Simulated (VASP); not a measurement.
# SnTeS4 in VASP: notebook

SnTeS4 is run at these levels: PBE; tasks: single point, relaxation of cell and atoms.

Everything below comes from runs of VASP 6.6.1. Logs are shortened: lines on timing, memory, paths and dates and some standing lists are left out, and cuts for length are marked.

## (1) The cell of the first run

The cell holds a slab with vacuum, 6 atoms: a = 3.668 Å, b = 3.668 Å, c = 22.596 Å, α = 90.00°, β = 90.00°, γ = 120.00°.

The cell was generated, and may not be a known phase.

## (2) Single point, PBE

File INCAR:

```
SYSTEM = SnTeS4
PREC     = Accurate       ! precision mode
ENCUT    = 500            ! plane-wave cutoff, eV
EDIFF    = 1E-6           ! SCF threshold, eV
ISMEAR   = 0              ! smearing method
SIGMA    = 0.15           ! smearing width, eV
LREAL    = .False.        ! projectors in reciprocal space
LASPH    = .True.         ! aspherical terms in the spheres
NELM     = 120            ! most SCF steps
ALGO     = Normal         ! electronic algorithm
ISIF     = 2              ! what is computed and relaxed
LWAVE    = .False.        ! write WAVECAR
LCHARG   = .False.        ! write CHGCAR
GGA      = PE             ! functional
NBANDS   = 31             ! bands
GGA_COMPAT= .False.
```

File KPOINTS:

```
regular mesh
0
Gamma
  4 4 1
  0 0 0
```

File POSCAR:

```
SnTeS4
1.0
    3.6684480990      0.0000000032      0.0000000000
   -1.8342240523      3.1769692446      0.0000000000
    0.0000000000      0.0000000000     22.5961506167
Sn Te S
1 1 4
Direct
    0.6666666667      0.3333333333      0.4513679147
    0.3333333333      0.6666666667      0.1505078177
    0.3333333333      0.6666666667      0.5227444680
    0.6666666667      0.3333333333      0.0753785278
    0.6666666667      0.3333333333      0.2256809927
    0.3333333333      0.6666666667      0.3799252991
```

Potentials or basis: VASP PAW PBE potentials, release 64 (Sn_d, Te, S).

On the command line:

```console
> cat potpaw_PBE.64/Sn_d/POTCAR potpaw_PBE.64/Te/POTCAR potpaw_PBE.64/S/POTCAR > POTCAR
> mpirun -np 1 vasp_std > vasp.out
```

OUTCAR:

```text
SYSTEM = SnTeS4
   PREC = Accurate
   ENCUT = 500
   EDIFF = 1E-6
   ISMEAR = 0
   LREAL = .False.
   LASPH = .True.
   NELM = 120
   ISIF = 2
   GGA = PE

 ion  position               nearest neighbor table
   1  0.667  0.333  0.451-   3 2.66   3 2.66   3 2.66   6 2.66   6 2.66   6 2.66
   2  0.333  0.667  0.151-   4 2.71   4 2.71   4 2.71   5 2.71   5 2.71   5 2.71
   3  0.333  0.667  0.523-   1 2.66   1 2.66   1 2.66
   4  0.667  0.333  0.075-   2 2.71   2 2.71   2 2.71
   5  0.667  0.333  0.226-   2 2.71   2 2.71   2 2.71
   6  0.333  0.667  0.380-   1 2.66   1 2.66   1 2.66

  LATTYP: Found a hexagonal cell.
 ALAT       =     3.6684480990
 C/A-ratio  =     6.1595939228

  Lattice vectors:

 A1 = (   3.6684480990,   0.0000000032,   0.0000000000)
 A2 = (  -1.8342240523,   3.1769692446,   0.0000000000)
 A3 = (   0.0000000000,   0.0000000000,  22.5961506167)

Analysis of symmetry for initial positions (statically):
=====================================================================
 Subroutine PRICEL returns:
 Original cell was already a primitive cell.

 Routine SETGRP: Setting up the symmetry group for a
 hexagonal supercell.

 Subroutine GETGRP returns: Found  6 space group operations
 (whereof  6 operations were pure point group operations)
 out of a pool of 24 trial point group operations.

The static configuration has the point symmetry C_3v.

Analysis of symmetry for dynamics (positions and initial velocities):
=====================================================================
 Subroutine PRICEL returns:
 Original cell was already a primitive cell.

 Routine SETGRP: Setting up the symmetry group for a
 hexagonal supercell.

 Subroutine GETGRP returns: Found  6 space group operations
 (whereof  6 operations were pure point group operations)
 out of a pool of 24 trial point group operations.

The dynamic configuration has the point symmetry C_3v.

 Subroutine INISYM returns: Found  6 space group operations
 (whereof  6 operations are pure point group operations),
 and found     1 'primitive' translations

----------------------------------------------------------------------------------------

                                     Primitive cell

  volume of cell :     263.3479

  direct lattice vectors                    reciprocal lattice vectors
     3.668448099  0.000000003  0.000000000     0.272594834  0.157382701  0.000000000
    -1.834224052  3.176969245  0.000000000    -0.000000000  0.314765401  0.000000000
     0.000000000  0.000000000 22.596150617     0.000000000  0.000000000  0.044255325

  length of vectors
     3.668448099  3.668448099 22.596150617     0.314765401  0.314765401  0.044255325

  position of ions in fractional coordinates (direct lattice)
     0.666666667  0.333333333  0.451367915
     0.333333333  0.666666667  0.150507818
     0.333333333  0.666666667  0.522744468
     0.666666667  0.333333333  0.075378528
     0.666666667  0.333333333  0.225680993
     0.333333333  0.666666667  0.379925299

  ion indices of the primitive-cell ions
   primitive index   ion index
                 1           1
                 2           2
                 3           3
                 4           4
                 5           5
                 6           6

----------------------------------------------------------------------------------------

 KPOINTS: regular mesh

Automatic generation of k-mesh.
 Grid dimensions read from file:
 generate k-points for:    4    4    1

 Generating k-lattice:

  Cartesian coordinates                     Fractional coordinates (reciprocal lattice)
     0.068148708  0.039345675  0.000000000     0.250000000 -0.000000000  0.000000000
    -0.000000000  0.078691350  0.000000000     0.000000000  0.250000000  0.000000000
     0.000000000  0.000000000  0.044255325     0.000000000  0.000000000  1.000000000

  Length of vectors
     0.078691350  0.078691350  0.044255325

  Shift w.r.t. Gamma in fractional coordinates (k-lattice)
     0.000000000  0.000000000  0.000000000

 Subroutine IBZKPT returns following result:
 ===========================================

 Found      4 irreducible k-points:

 Following reciprocal coordinates:
            Coordinates               Weight
  0.000000  0.000000  0.000000      1.000000
  0.250000 -0.000000  0.000000      6.000000
  0.500000 -0.000000  0.000000      3.000000
  0.250000  0.250000  0.000000      6.000000
   k-points           NKPTS =      4   k-points in BZ     NKDIM =      4   number of bands    NBANDS=     31
   number of dos      NEDOS =    301   number of ions     NIONS =      6
   total plane-waves  NPLWV = 131712
   dimension x,y,z NGX =    28 NGY =   28 NGZ =  168
   dimension x,y,z NGXF=    56 NGYF=   56 NGZF=  336
   ions per type =               1   1   4
   NGX,Y,Z   is equivalent  to a cutoff of  12.69, 12.69, 12.36 a.u.
   NGXF,Y,Z  is equivalent  to a cutoff of  25.38, 25.38, 24.72 a.u.
 SYSTEM =  SnTeS4
   PREC   = accura    normal or accurate (medium, high low for compatibility)
   ISTART =      0    job   : 0-new  1-cont  2-samecut
   ICHARG =      2    charge: 1-file 2-atom 10-const
   ISPIN  =      1    spin polarized calculation?
   LNONCOLLINEAR =      F non collinear calculations
   LSORBIT =      F    spin-orbit coupling
   LASPH  =      T    aspherical Exc in radial PAW
   ENCUT  =  500.0 eV  36.75 Ry    6.06 a.u.   6.69  6.69 41.20*2*pi/ulx,y,z
   NELM   =    120;   NELMIN=  2; NELMDL= -5     # of ELM steps
   EDIFF  = 0.1E-05   stopping-criterion for ELM
   LREAL  =      F    real-space projection
   EDIFFG = 0.1E-04   stopping-criterion for IOM
   NSW    =      0    number of steps for IOM
   IBRION =     -1    ionic relax: 0-MD 1-quasi-New 2-CG
   NFREE  =      0    steps in history (QN), initial steepest desc. (CG)
   ISIF   =      2    stress and relaxation
   ISYM   =      2    0-nonsym 1-usesym 2-fastsym
   POTIM  = 0.5000    time-step for ionic-motion
   TEBEG  =    0.0;   TEEND  =   0.0 temperature during run
   PSTRESS=    0.0 pullay stress
   NELECT =      44.0000    total number of electrons
   NUPDOWN=      -1.0000    fix difference up-down
   EMIN   =  10.00;   EMAX   =-10.00  energy-range for DOS
   EFERMI =   0.00;   METHOD = LEGACY
   ISMEAR =     0;   SIGMA  =   0.15  broadening in eV -4-tet -1-fermi 0-gaus
   EFERMI_NEDOS =   21; number of points for ismear=-14 and -15
   IALGO  =     38    algorithm
   IMIX   =      4    mixing-type and parameters
     AMIX     =   0.40;   BMIX     =  1.00
     AMIX_MAG =   1.60;   BMIX_MAG =  1.00
  volume/ion in A,a.u.               =      43.89       296.19
  Fermi-wavevector in a.u.,A,eV,Ry     =   0.901673  1.703915 11.061732  0.813014
  Thomas-Fermi vector in A             =   2.024783
   LORBIT       =      0    0 simple, 1 ext, 2 COOP (PROOUT), +10 PAW based schemes
   GGA     = PE    functional components
   LHFCALC =     F    Hartree Fock is set to
   AEXX    =    0.0000 exact exchange contribution
   IVDW    =     0    specifies the selected vdW correction
   LEPSILON=     F    determine dielectric tensor
   LRPA    =     F    only Hartree local field effects (RPA)
 non-spin polarized calculation
 Gauss-broadening in eV      SIGMA  =   0.15
  energy-cutoff  :      500.00
  volume of cell :      263.35
 maximum number of plane-waves:      6755
 NGX is ok and might be reduce to    28

 number of electron      43.9999996 magnetization

 Free energy of the ion-electron system (eV)
  ---------------------------------------------------
  ext. energy  EPLUGINS =         0.00000000
  ---------------------------------------------------
  free energy    TOTEN  =       -22.66667209 eV

  energy without entropy =      -22.66663436  energy(sigma->0) =      -22.66665322

 E-fermi :  -0.0375     XC(G=0):  -5.6600

 val. band max:       -0.4245329141   @ k =   0.0000   0.0000   0.0000
 cond. band min:       0.3522060524   @ k =   0.5000  -0.0000   0.0000
 fundamental gap:      0.7767389665
 Fermi energy:        -0.0374591563

 k-point     1 :       0.0000    0.0000    0.0000
  band No.  band energies     occupation
      1     -21.8283      2.00000
      2     -21.8283      2.00000
      3     -21.7455      2.00000
      4     -21.7298      2.00000
      5     -21.7298      2.00000
      6     -15.1851      2.00000
[... 23 lines left out ...]
     30       5.4682      0.00000
     31       5.7931      0.00000

 k-point     2 :       0.2500   -0.0000    0.0000
  band No.  band energies     occupation
      1     -21.8399      2.00000
      2     -21.7933      2.00000
      3     -21.7599      2.00000
      4     -21.7354      2.00000
      5     -21.7237      2.00000
      6     -14.4490      2.00000
[... 23 lines left out ...]
     30       5.8641      0.00000
     31       6.3674      0.00000

 k-point     3 :       0.5000   -0.0000    0.0000
  band No.  band energies     occupation
      1     -21.8536      2.00000
      2     -21.7893      2.00000
      3     -21.7579      2.00000
      4     -21.7410      2.00000
      5     -21.7006      2.00000
      6     -13.0511      2.00000
[... 23 lines left out ...]
     30       6.2844      0.00000
     31       6.7848      0.00000

 k-point     4 :       0.2500    0.2500    0.0000
  band No.  band energies     occupation
      1     -21.8281      2.00000
      2     -21.7810      2.00000
      3     -21.7805      2.00000
      4     -21.7498      2.00000
      5     -21.7035      2.00000
      6     -13.1582      2.00000
[... 23 lines left out ...]
     30       6.6554      0.00000
     31       7.5007      0.00000

------------------------ aborting loop because EDIFF is reached ----------------------------------------

  FORCE on cell =-STRESS in cart. coord.  units (eV):
  Direction    XX          YY          ZZ          XY          YZ          ZX
  --------------------------------------------------------------------------------------
  -------------------------------------------------------------------------------------
  Total       -0.1050084     -0.1050084     -0.2413553      0.0000000      0.0000000      0.0000000
  in kB       -0.6388586     -0.6388586     -1.4683771      0.0000000      0.0000000      0.0000000
  external PRESSURE =      -0.9153648 kB  Pullay stress =       0.0000000 kB

 VOLUME and BASIS-vectors are now :
 -----------------------------------------------------------------------------
  energy-cutoff  :      500.00
  volume of cell :      263.35
      direct lattice vectors                 reciprocal lattice vectors
     3.668448099  0.000000003  0.000000000     0.272594834  0.157382701  0.000000000
    -1.834224052  3.176969245  0.000000000    -0.000000000  0.314765401  0.000000000
     0.000000000  0.000000000 22.596150617     0.000000000  0.000000000  0.044255325

 POSITION                                       TOTAL-FORCE (eV/Angst)
 -----------------------------------------------------------------------------------
      1.83422      1.05899     10.19918        -0.000000     -0.000000      0.000480
     -0.00000      2.11798      3.40090        -0.000000      0.000000     -0.000501
     -0.00000      2.11798     11.81201         0.000000      0.000000     -0.025262
      1.83422      1.05899      1.70326         0.000000      0.000000      0.034335
      1.83422      1.05899      5.09952         0.000000      0.000000     -0.035207
     -0.00000      2.11798      8.58485        -0.000000     -0.000000      0.026155
 -----------------------------------------------------------------------------------
    total drift:                                0.000000      0.000000     -0.000032

  FREE ENERGIE OF THE ION-ELECTRON SYSTEM (eV)
  ---------------------------------------------------
  free  energy   TOTEN  =       -22.6666720917 eV

  energy  without entropy=      -22.6666343565  energy(sigma->0) =      -22.66665322
```

Wall time 92 s (1 thread of Intel Xeon 8481C, shared host); peak memory 0.35 GiB.

What came out:

| Item | Value |
| --- | --- |
| Free energy | -22.6667 eV |
| Largest force | 0.035 eV/Å |
| Band gap on the k mesh | 0.78 eV (least direct gap 0.95 eV) |

Forces on the atoms (eV/Å):
```
Sn   0.000  0.000  0.000
Te   0.000  0.000 -0.001
S    0.000  0.000 -0.025
S    0.000  0.000  0.034
S    0.000  0.000 -0.035
S    0.000  0.000  0.026
```

Levels at points of the mesh, in eV from the valence-band top:
```
           k point  band 18  band 19  band 20  band 21  band 22  band 23  band 24  band 25  band 26  band 27
(0.00, 0.00, 0.00)    -0.49    -0.15    -0.15     0.00     0.00     1.00     1.80     1.80     2.33     4.45
(0.50, 0.00, 0.00)    -1.03    -0.85    -0.73    -0.58    -0.17     0.78     1.33     2.54     2.89     2.90
```

Caveat: the k points lie up to 0.49 Å⁻¹ apart; there is no dipole correction, which matters where the two faces differ; spin-orbit coupling is left out, which moves the levels of the heavy elements.

## (3) Relaxation of cell and atoms, PBE

This run uses another cell than the first one.

File INCAR:

```
ALGO     = Normal         # electronic algorithm
EDIFF    = 1E-7           # SCF threshold, eV
EDIFFG   = -0.08          # ionic threshold
ENCUT    = 500            # plane-wave cutoff, eV
GGA      = PE             # functional
GGA_COMPAT= F            
IBRION   = 2              # ionic algorithm
ISIF     = 3              # what is computed and relaxed
ISMEAR   = 0              # smearing method
LASPH    = T              # aspherical terms in the spheres
LCHARG   = F              # write CHGCAR
LREAL    = F              # projectors in reciprocal space
LWAVE    = F              # write WAVECAR
NELM     = 120            # most SCF steps
NELMIN   = 4            
NSW      = 36             # ionic steps
PREC     = Accurate       # precision mode
SIGMA    = 0.15           # smearing width, eV
```

File KPOINTS:

```
k-points
0
Gamma
  4 4 1
```

File POSCAR:

```
SnTeS4
1.0
    3.2906982100      0.0000000000      0.0000000000
   -1.6453491100      2.8498282500      0.0000000000
    0.0000000000      0.0000000000     22.3321480800
Sn Te S
1 1 4
Direct
    0.6666666700      0.3333333300      0.4507861400
    0.3333333300      0.6666666700      0.1510838300
    0.3333333300      0.6666666700      0.5228973000
    0.6666666700      0.3333333300      0.0793617600
    0.6666666700      0.3333333300      0.2228327200
    0.3333333300      0.6666666700      0.3786432700
```

Potentials or basis: VASP PAW PBE potentials, release 64 (Sn_d, Te, S).

On the command line:

```console
> cat potpaw_PBE.64/Sn_d/POTCAR potpaw_PBE.64/Te/POTCAR potpaw_PBE.64/S/POTCAR > POTCAR
> mpirun -np 1 vasp_std > vasp.out
```

It took 4.8 min on 1 thread of Intel Xeon (Emerald Rapids), shared host; peak memory 0.32 GiB.

It converged, with:

| Property | Result |
| --- | --- |
| Free energy | -22.6570 eV |
| Relaxed cell | a = 3.674 Å, b = 3.674 Å, c = 22.590 Å, α = 90.00°, β = 90.00°, γ = 120.00° |
| Space group after relaxing (to 0.1 Å) | P3m1 (No. 156) |
| Energy gained by relaxing | 412.6 meV/atom |
| Ionic steps | 5 |
| Largest force after relaxing | 0.078 eV/Å |
| Band gap on the k mesh | 0.80 eV (least direct gap 0.93 eV) |

Forces in eV/Å, atoms in the order of the input:
```
Sn   0.000  0.000 -0.003
Te   0.000  0.000  0.000
S    0.000  0.000  0.078
S    0.000  0.000 -0.066
S    0.000  0.000  0.065
S    0.000  0.000 -0.074
```

Step by step:
```
step  energy change (eV)  largest force (eV/Å)  pressure (GPa)  volume (Å³)
   1              0.0000                2.9601           14.75       209.43
   2             -0.9436                1.9393           -5.00       322.17
   3             -2.2536                1.2544           -0.40       262.40
   4             -2.2546                1.2288           -0.22       261.27
   5             -2.4753                0.0783            0.02       264.11
```

Final structure:
```yaml
crystal:
  lattice:
    - [3.67426, 0.00000, 0.00000]
    - [-1.83713, 3.18200, 0.00000]
    - [0.00000, 0.00000, 22.58992]
  atoms:
    - { symbol: Sn, position: [0.66667, 0.33333, 0.45081] }
    - { symbol: Te, position: [0.33333, 0.66667, 0.15106] }
    - { symbol: S, position: [0.33333, 0.66667, 0.52187] }
    - { symbol: S, position: [0.66667, 0.33333, 0.07645] }
    - { symbol: S, position: [0.66667, 0.33333, 0.22573] }
    - { symbol: S, position: [0.33333, 0.66667, 0.37968] }
```

Levels at points of the mesh, in eV from the valence-band top:
```csv
k point,band 18,band 19,band 20,band 21,band 22,band 23,band 24,band 25,band 26
"(0.00, 0.00, 0.00)",-0.50,-0.16,-0.16,0.00,0.00,0.98,1.80,1.80,2.32
"(0.50, 0.00, 0.00)",-1.01,-0.85,-0.68,-0.57,-0.13,0.80,1.37,2.57,2.94
```

Caveat: the k points lie up to 0.49 Å⁻¹ apart in the final cell; the volume moved by over 15 % at a fixed basis, so the end points are rough; there is no dipole correction, which matters where the two faces differ; the relaxation moved the vacuum too, so the length across it says nothing of the material; spin-orbit coupling is left out, which moves the levels of the heavy elements; the relaxation stopped at a loose force limit of 0.08 eV/Å, so its end isn't a converged minimum.
